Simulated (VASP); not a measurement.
# SiRu (Pm-3m) in VASP: settings compared

Aim: see how the results for SiRu move with the level of theory and the settings. Levels: PBE, LDA, PBEsol. Tasks: single point.

Everything below comes from runs of VASP 6.6.1. Logs are shortened: lines on timing, memory, paths and dates and some standing lists are left out, and cuts for length are marked.

**1. The cell of the first run**

Symmetry: Pm-3m, No. 221, cubic system. The conventional cell has a = 2.916 Å, b = 2.916 Å, c = 2.916 Å, α = 90.00°, β = 90.00°, γ = 90.00°. Within 3.3 Å of Ru (site symmetry m-3m) lie 8 Si at 2.53 Å and 6 Ru at 2.92 Å. Within 3.3 Å of Si (site symmetry m-3m) lie 8 Ru at 2.53 Å and 6 Si at 2.92 Å.

**2. Single point, PBE**

Contents of INCAR:

```
  PREC = Accurate
  ENCUT = 500
  EDIFF = 1E-6
  ISMEAR = 0
  SIGMA = 0.011
  LREAL = False
  LASPH = True
  NELM = 120
  ALGO = Normal
  ISIF = 2
  LWAVE = False
  LCHARG = True
  GGA = PE
  LELF = True
  LVHAR = True
  NBANDS = 16
  GGA_COMPAT = False
```

Contents of KPOINTS:

```
regular mesh
0
Gamma
  9 9 9
```

Contents of POSCAR:

```
SiRu
1.0
    2.9161240700      0.0000000000      0.0000000000
    0.0000000000      2.9161240700      0.0000000000
    0.0000000000      0.0000000000      2.9161240700
Ru Si
1 1
Direct
    0.0000000000      0.0000000000      0.0000000000
    0.5000000000      0.5000000000      0.5000000000
```

Potentials or basis: VASP PAW PBE potentials, release 64 (Ru_pv, Si).

On the command line:

```sh
cat potpaw_PBE.64/Ru_pv/POTCAR potpaw_PBE.64/Si/POTCAR > POTCAR
mpirun -np 1 vasp_std > vasp.out
```

OUTCAR:

```text
PREC = Accurate
   ENCUT = 500
   EDIFF = 1E-6
   ISMEAR = 0
   LREAL = False
   LASPH = True
   NELM = 120
   ISIF = 2
   GGA = PE

 ion  position               nearest neighbor table
   1  0.000  0.000  0.000-   2 2.53   2 2.53   2 2.53   2 2.53   2 2.53   2 2.53   2 2.53   2 2.53

   2  0.500  0.500  0.500-   1 2.53   1 2.53   1 2.53   1 2.53   1 2.53   1 2.53   1 2.53   1 2.53

  LATTYP: Found a simple cubic cell.
 ALAT       =     2.9161240700

  Lattice vectors:

 A1 = (   2.9161240700,   0.0000000000,   0.0000000000)
 A2 = (   0.0000000000,   2.9161240700,   0.0000000000)
 A3 = (   0.0000000000,   0.0000000000,   2.9161240700)

Analysis of symmetry for initial positions (statically):
=====================================================================
 Subroutine PRICEL returns:
 Original cell was already a primitive cell.

 Routine SETGRP: Setting up the symmetry group for a
 simple cubic supercell.

 Subroutine GETGRP returns: Found 48 space group operations
 (whereof 48 operations were pure point group operations)
 out of a pool of 48 trial point group operations.

The static configuration has the point symmetry O_h .

Analysis of symmetry for dynamics (positions and initial velocities):
=====================================================================
 Subroutine PRICEL returns:
 Original cell was already a primitive cell.

 Routine SETGRP: Setting up the symmetry group for a
 simple cubic supercell.

 Subroutine GETGRP returns: Found 48 space group operations
 (whereof 48 operations were pure point group operations)
 out of a pool of 48 trial point group operations.

The dynamic configuration has the point symmetry O_h .

 Subroutine INISYM returns: Found 48 space group operations
 (whereof 48 operations are pure point group operations),
 and found     1 'primitive' translations

----------------------------------------------------------------------------------------

                                     Primitive cell

  volume of cell :      24.7981

  direct lattice vectors                    reciprocal lattice vectors
     2.916124070  0.000000000  0.000000000     0.342920938  0.000000000  0.000000000
     0.000000000  2.916124070  0.000000000     0.000000000  0.342920938  0.000000000
     0.000000000  0.000000000  2.916124070     0.000000000  0.000000000  0.342920938

  length of vectors
     2.916124070  2.916124070  2.916124070     0.342920938  0.342920938  0.342920938

  position of ions in fractional coordinates (direct lattice)
     0.000000000  0.000000000  0.000000000
     0.500000000  0.500000000  0.500000000

  ion indices of the primitive-cell ions
   primitive index   ion index
                 1           1
                 2           2

----------------------------------------------------------------------------------------

 KPOINTS: regular mesh

Automatic generation of k-mesh.
 Grid dimensions read from file:
 generate k-points for:    9    9    9

 Generating k-lattice:

  Cartesian coordinates                     Fractional coordinates (reciprocal lattice)
     0.038102326  0.000000000  0.000000000     0.111111111  0.000000000  0.000000000
     0.000000000  0.038102326  0.000000000     0.000000000  0.111111111  0.000000000
     0.000000000  0.000000000  0.038102326     0.000000000  0.000000000  0.111111111

  Length of vectors
     0.038102326  0.038102326  0.038102326

  Shift w.r.t. Gamma in fractional coordinates (k-lattice)
     0.000000000  0.000000000  0.000000000

 Subroutine IBZKPT returns following result:
 ===========================================

 Found     35 irreducible k-points:

 Following reciprocal coordinates:
            Coordinates               Weight
  0.000000  0.000000  0.000000      1.000000
  0.111111  0.000000  0.000000      6.000000
  0.222222  0.000000  0.000000      6.000000
  0.333333  0.000000  0.000000      6.000000
  0.444444  0.000000  0.000000      6.000000
  0.111111  0.111111  0.000000     12.000000
[... 16 lines left out ...]
  0.333333  0.333333  0.111111     24.000000
  0.444444  0.333333  0.111111     48.000000
 [... further k-points ...]
   k-points           NKPTS =     35   k-points in BZ     NKDIM =     35   number of bands    NBANDS=     16
   number of dos      NEDOS =    301   number of ions     NIONS =      2
   total plane-waves  NPLWV =  13824
   dimension x,y,z NGX =    24 NGY =   24 NGZ =   24
   dimension x,y,z NGXF=    48 NGYF=   48 NGZF=   48
   ions per type =               1   1
   NGX,Y,Z   is equivalent  to a cutoff of  13.68, 13.68, 13.68 a.u.
   NGXF,Y,Z  is equivalent  to a cutoff of  27.36, 27.36, 27.36 a.u.
 SYSTEM =  unknown system
   PREC   = accura    normal or accurate (medium, high low for compatibility)
   ISTART =      0    job   : 0-new  1-cont  2-samecut
   ICHARG =      2    charge: 1-file 2-atom 10-const
   ISPIN  =      1    spin polarized calculation?
   LNONCOLLINEAR =      F non collinear calculations
   LSORBIT =      F    spin-orbit coupling
   LASPH  =      T    aspherical Exc in radial PAW
   ENCUT  =  500.0 eV  36.75 Ry    6.06 a.u.   5.32  5.32  5.32*2*pi/ulx,y,z
   NELM   =    120;   NELMIN=  2; NELMDL= -5     # of ELM steps
   EDIFF  = 0.1E-05   stopping-criterion for ELM
   LREAL  =      F    real-space projection
   EDIFFG = 0.1E-04   stopping-criterion for IOM
   NSW    =      0    number of steps for IOM
   IBRION =     -1    ionic relax: 0-MD 1-quasi-New 2-CG
   NFREE  =      0    steps in history (QN), initial steepest desc. (CG)
   ISIF   =      2    stress and relaxation
   ISYM   =      2    0-nonsym 1-usesym 2-fastsym
   POTIM  = 0.5000    time-step for ionic-motion
   TEBEG  =    0.0;   TEEND  =   0.0 temperature during run
   PSTRESS=    0.0 pullay stress
   NELECT =      18.0000    total number of electrons
   NUPDOWN=      -1.0000    fix difference up-down
   EMIN   =  10.00;   EMAX   =-10.00  energy-range for DOS
   EFERMI =   0.00;   METHOD = LEGACY
   ISMEAR =     0;   SIGMA  =   0.01  broadening in eV -4-tet -1-fermi 0-gaus
   EFERMI_NEDOS =   21; number of points for ismear=-14 and -15
   IALGO  =     38    algorithm
   IMIX   =      4    mixing-type and parameters
     AMIX     =   0.40;   BMIX     =  1.00
     AMIX_MAG =   1.60;   BMIX_MAG =  1.00
  volume/ion in A,a.u.               =      12.40        83.67
  Fermi-wavevector in a.u.,A,eV,Ry     =   1.471272  2.780301 29.451737  2.164642
  Thomas-Fermi vector in A             =   2.586428
   LORBIT       =      0    0 simple, 1 ext, 2 COOP (PROOUT), +10 PAW based schemes
   GGA     = PE    functional components
   LHFCALC =     F    Hartree Fock is set to
   AEXX    =    0.0000 exact exchange contribution
   IVDW    =     0    specifies the selected vdW correction
   LEPSILON=     F    determine dielectric tensor
   LRPA    =     F    only Hartree local field effects (RPA)
 non-spin polarized calculation
 Gauss-broadening in eV      SIGMA  =   0.01
  energy-cutoff  :      500.00
  volume of cell :       24.80
 maximum number of plane-waves:       647
 NGX is ok and might be reduce to    24
   NGX = 11   NGY = 11   NGZ = 11

 number of electron      18.0000002 magnetization

 Free energy of the ion-electron system (eV)
  ---------------------------------------------------
  ext. energy  EPLUGINS =         0.00000000
  ---------------------------------------------------
  free energy    TOTEN  =       -15.89186290 eV

  energy without entropy =      -15.89167668  energy(sigma->0) =      -15.89176979

 E-fermi :  13.4756     XC(G=0): -13.2478

 val. band max:       13.4722314729   @ k =   0.4444   0.4444   0.3333
 cond. band min:      13.6648953323   @ k =   0.4444   0.4444   0.4444
 fundamental gap:      0.1926638594
 Fermi energy:        13.4755817450

 k-point     1 :       0.0000    0.0000    0.0000
  band No.  band energies     occupation
      1     -29.4324      2.00000
      2     -29.4324      2.00000
      3     -29.4324      2.00000
      4       0.2364      2.00000
      5       8.3006      2.00000
      6       8.3006      2.00000
[... 8 lines left out ...]
     15      24.4255      0.00000
     16      25.0202      0.00000

 k-point     2 :       0.1111    0.0000    0.0000
  band No.  band energies     occupation
      1     -29.4658      2.00000
      2     -29.4294      2.00000
      3     -29.4294      2.00000
      4       0.4775      2.00000
      5       8.3094      2.00000
      6       8.3991      2.00000
[... 8 lines left out ...]
     15      24.4300      0.00000
     16      25.8903      0.00000

 k-point     3 :       0.2222    0.0000    0.0000
  band No.  band energies     occupation
      1     -29.5498      2.00000
      2     -29.4220      2.00000
      3     -29.4220      2.00000
      4       1.1769      2.00000
      5       8.0453      2.00000
      6       8.6651      2.00000
[... 8 lines left out ...]
     15      24.4329      0.00000
     16      28.2186      0.00000

 k-point     4 :       0.3333    0.0000    0.0000
  band No.  band energies     occupation
      1     -29.6442      2.00000
      2     -29.4135      2.00000
      3     -29.4135      2.00000
      4       2.2666      2.00000
      5       7.0302      2.00000
      6       9.0033      2.00000
[... 8 lines left out ...]
     15      24.4333      0.00000
     16      25.8497      0.00000

 k-point     5 :       0.4444    0.0000    0.0000
  band No.  band energies     occupation
      1     -29.7051      2.00000
      2     -29.4079      2.00000
      3     -29.4079      2.00000
      4       3.5917      2.00000
      5       5.5648      2.00000
      6       9.2508      2.00000
[... 8 lines left out ...]
     15      23.6711      0.00000
     16      24.0379      0.00000

 k-point     6 :       0.1111    0.1111    0.0000
  band No.  band energies     occupation
      1     -29.4643      2.00000
      2     -29.4611      2.00000
      3     -29.4265      2.00000
      4       0.7123      2.00000
      5       8.3999      2.00000
      6       8.4315      2.00000
[... 8 lines left out ...]
     15      24.4304      0.00000
     16      26.4757      0.00000

 k-point     7 :       0.2222    0.1111    0.0000
  band No.  band energies     occupation
      1     -29.5463      2.00000
      2     -29.4546      2.00000
      3     -29.4190      2.00000
      4       1.3908      2.00000
      5       8.1605      2.00000
      6       8.6870      2.00000
[... 8 lines left out ...]
     15      24.6157      0.00000
     16      27.2510      0.00000

 k-point     8 :       0.3333    0.1111    0.0000
  band No.  band energies     occupation
      1     -29.6401      2.00000
      2     -29.4456      2.00000
      3     -29.4105      2.00000
      4       2.4387      2.00000
      5       7.1392      2.00000
      6       9.0437      2.00000
[... 8 lines left out ...]
     15      24.8630      0.00000
     16      25.1291      0.00000

 k-point     9 :       0.4444    0.1111    0.0000
  band No.  band energies     occupation
      1     -29.7006      2.00000
      2     -29.4397      2.00000
      3     -29.4050      2.00000
      4       3.6704      2.00000
      5       5.7606      2.00000
      6       9.3614      2.00000
[... 8 lines left out ...]
     15      23.9615      0.00000
     16      24.4315      0.00000
[... 172 lines left out ...]
 k-point    19 :       0.4444    0.1111    0.1111
  band No.  band energies     occupation
      1     -29.6962      2.00000
      2     -29.4379      2.00000
      3     -29.4355      2.00000
      4       3.7509      2.00000
      5       5.9654      2.00000
      6       9.3353      2.00000
[... 8 lines left out ...]
     15      24.0861      0.00000
     16      24.4320      0.00000

 k-point    20 :       0.2222    0.2222    0.1111
  band No.  band energies     occupation
      1     -29.5373      2.00000
      2     -29.5299      2.00000
      3     -29.4437      2.00000
      4       2.1869      2.00000
      5       8.3948      2.00000
      6       8.6514      2.00000
[... 8 lines left out ...]
     15      24.9329      0.00000
     16      25.8515      0.00000

 k-point    21 :       0.3333    0.2222    0.1111
  band No.  band energies     occupation
      1     -29.6257      2.00000
      2     -29.5231      2.00000
      3     -29.4348      2.00000
      4       3.0527      2.00000
      5       7.5347      2.00000
      6       8.8284      2.00000
[... 8 lines left out ...]
     15      24.4332      0.00000
     16      25.4160      0.00000

 k-point    22 :       0.4444    0.2222    0.1111
  band No.  band energies     occupation
      1     -29.6850      2.00000
      2     -29.5164      2.00000
      3     -29.4290      2.00000
      4       3.9261      2.00000
      5       6.5444      2.00000
      6       8.9042      2.00000
[... 8 lines left out ...]
     15      24.2619      0.00000
     16      24.4326      0.00000

 k-point    23 :       0.3333    0.3333    0.1111
  band No.  band energies     occupation
      1     -29.6165      2.00000
      2     -29.6109      2.00000
      3     -29.4260      2.00000
      4       3.6299      2.00000
      5       7.5552      2.00000
      6       8.6469      2.00000
[... 8 lines left out ...]
     15      24.7268      0.00000
     16      25.6397      0.00000

 k-point    24 :       0.4444    0.3333    0.1111
  band No.  band energies     occupation
      1     -29.6723      2.00000
      2     -29.6060      2.00000
      3     -29.4202      2.00000
      4       4.0729      2.00000
      5       7.3558      2.00000
      6       8.6050      2.00000
[... 8 lines left out ...]
     15      24.4464      0.00000
     16      25.3043      0.00000

 [... further k-points ...]

------------------------ aborting loop because EDIFF is reached ----------------------------------------

  FORCE on cell =-STRESS in cart. coord.  units (eV):
  Direction    XX          YY          ZZ          XY          YZ          ZX
  --------------------------------------------------------------------------------------
  -------------------------------------------------------------------------------------
  Total        0.8934302      0.8934302      0.8934302      0.0000000     -0.0000000      0.0000000
  in kB       57.7235723     57.7235723     57.7235723      0.0000000     -0.0000000      0.0000000
  external PRESSURE =      57.7235723 kB  Pullay stress =       0.0000000 kB

 VOLUME and BASIS-vectors are now :
 -----------------------------------------------------------------------------
  energy-cutoff  :      500.00
  volume of cell :       24.80
      direct lattice vectors                 reciprocal lattice vectors
     2.916124070  0.000000000  0.000000000     0.342920938  0.000000000  0.000000000
     0.000000000  2.916124070  0.000000000     0.000000000  0.342920938  0.000000000
     0.000000000  0.000000000  2.916124070     0.000000000  0.000000000  0.342920938

 POSITION                                       TOTAL-FORCE (eV/Angst)
 -----------------------------------------------------------------------------------
      0.00000      0.00000      0.00000         0.000000      0.000000      0.000000
      1.45806      1.45806      1.45806         0.000000      0.000000      0.000000
 -----------------------------------------------------------------------------------
    total drift:                                0.000000      0.000000      0.000000

  FREE ENERGIE OF THE ION-ELECTRON SYSTEM (eV)
  ---------------------------------------------------
  free  energy   TOTEN  =       -15.8918628984 eV

  energy  without entropy=      -15.8916766833  energy(sigma->0) =      -15.89176979
```

Run time: 8.9 s. Hardware: 1 thread of Intel Xeon 6975P-C, shared host; peak memory 0.14 GiB.

What came out:

- Free energy: -15.8919 eV
- Pressure: 5.8 GPa
- Band gap on the k mesh: zero (band 9 reaches 13.66 eV, above the bottom of band 10 at 13.35 eV)

Levels at points of the mesh, in eV from the Fermi level:
```
           k point  band 6  band 7  band 8  band 9  band 10  band 11  band 12  band 13
(0.00, 0.00, 0.00)   -5.17   -0.94   -0.94   -0.94     2.62     2.62     2.62     9.39
```

**3. Single point, PBE**

This run uses another cell than the first one, of 12.67 Å³/atom, 1.021 times its volume.

Contents of INCAR:

```
SYSTEM = SiRu
PREC     = Accurate       ! precision mode
ENCUT    = 500            ! plane-wave cutoff, eV
EDIFF    = 1E-6           ! SCF threshold, eV
ISMEAR   = -1             ! smearing method
SIGMA    = 0.05           ! smearing width, eV
LREAL    = .FALSE.        ! projectors in reciprocal space
LASPH    = .TRUE.         ! aspherical terms in the spheres
NELM     = 120            ! most SCF steps
ALGO     = Normal         ! electronic algorithm
ISIF     = 2              ! what is computed and relaxed
LWAVE    = .FALSE.        ! write WAVECAR
LCHARG   = .FALSE.        ! write CHGCAR
GGA      = PE             ! functional
NBANDS   = 16             ! bands
GGA_COMPAT= .FALSE.
```

Contents of KPOINTS:

```
regular mesh
0
G
  9 9 9
  0 0 0
```

Contents of POSCAR:

```
SiRu
1.0
    2.9368618493      0.0000000000      0.0000000000
    0.0000000000      2.9368618493      0.0000000000
    0.0000000000      0.0000000000      2.9368618493
Ru Si
1 1
Direct
    0.0000000000      0.0000000000      0.0000000000
    0.5000000000      0.5000000000      0.5000000000
```

Potentials or basis: VASP PAW PBE potentials, release 64 (Ru_pv, Si).

On the command line:

```sh
cat potpaw_PBE.64/Ru_pv/POTCAR potpaw_PBE.64/Si/POTCAR > POTCAR
mpirun -np 1 vasp_std > vasp.out
```

OUTCAR:

```text
SYSTEM = SiRu
   PREC = Accurate
   ENCUT = 500
   EDIFF = 1E-6
   ISMEAR = -1
   LREAL = .FALSE.
   LASPH = .TRUE.
   NELM = 120
   ISIF = 2
   GGA = PE

 ion  position               nearest neighbor table
   1  0.000  0.000  0.000-   2 2.54   2 2.54   2 2.54   2 2.54   2 2.54   2 2.54   2 2.54   2 2.54

   2  0.500  0.500  0.500-   1 2.54   1 2.54   1 2.54   1 2.54   1 2.54   1 2.54   1 2.54   1 2.54

  LATTYP: Found a simple cubic cell.
 ALAT       =     2.9368618493

[... 644 lines left out ...]

------------------------ aborting loop because EDIFF is reached ----------------------------------------

  FORCE on cell =-STRESS in cart. coord.  units (eV):
  Direction    XX          YY          ZZ          XY          YZ          ZX
  --------------------------------------------------------------------------------------
  -------------------------------------------------------------------------------------
  Total       -0.0036207     -0.0036207     -0.0036207      0.0000000     -0.0000000      0.0000000
  in kB       -0.2290079     -0.2290079     -0.2290079      0.0000000     -0.0000000      0.0000000
  external PRESSURE =      -0.2290079 kB  Pullay stress =       0.0000000 kB

 VOLUME and BASIS-vectors are now :
 -----------------------------------------------------------------------------
  energy-cutoff  :      500.00
  volume of cell :       25.33
      direct lattice vectors                 reciprocal lattice vectors
     2.936861849  0.000000000  0.000000000     0.340499503  0.000000000  0.000000000
     0.000000000  2.936861849  0.000000000     0.000000000  0.340499503  0.000000000
     0.000000000  0.000000000  2.936861849     0.000000000  0.000000000  0.340499503

 POSITION                                       TOTAL-FORCE (eV/Angst)
 -----------------------------------------------------------------------------------
      0.00000      0.00000      0.00000         0.000000      0.000000      0.000000
      1.46843      1.46843      1.46843         0.000000      0.000000      0.000000
 -----------------------------------------------------------------------------------
    total drift:                                0.000000      0.000000      0.000000

  FREE ENERGIE OF THE ION-ELECTRON SYSTEM (eV)
  ---------------------------------------------------
  free  energy   TOTEN  =       -15.9035401118 eV

  energy  without entropy=      -15.9004190681  energy(sigma->0) =      -15.90197959
```

Wall time 8.2 s (1 thread of Intel Xeon 6975P-C, shared host); peak memory 0.14 GiB.

What came out:

```yaml
Free_energy: -15.9035 eV
Pressure: 0.0 GPa
Band_gap_on_the_k_mesh: zero (band 9 reaches 13.29 eV, above the bottom of band 10 at 12.99 eV)
```

Levels at points of the mesh, in eV from the Fermi level:
| k point | band 6 | band 7 | band 8 | band 9 | band 10 | band 11 | band 12 | band 13 |
| --- | --- | --- | --- | --- | --- | --- | --- | --- |
| (0.00, 0.00, 0.00) | -5.05 | -0.95 | -0.95 | -0.95 | 2.53 | 2.53 | 2.53 | 9.28 |

(Continued in part 2 of 2.)
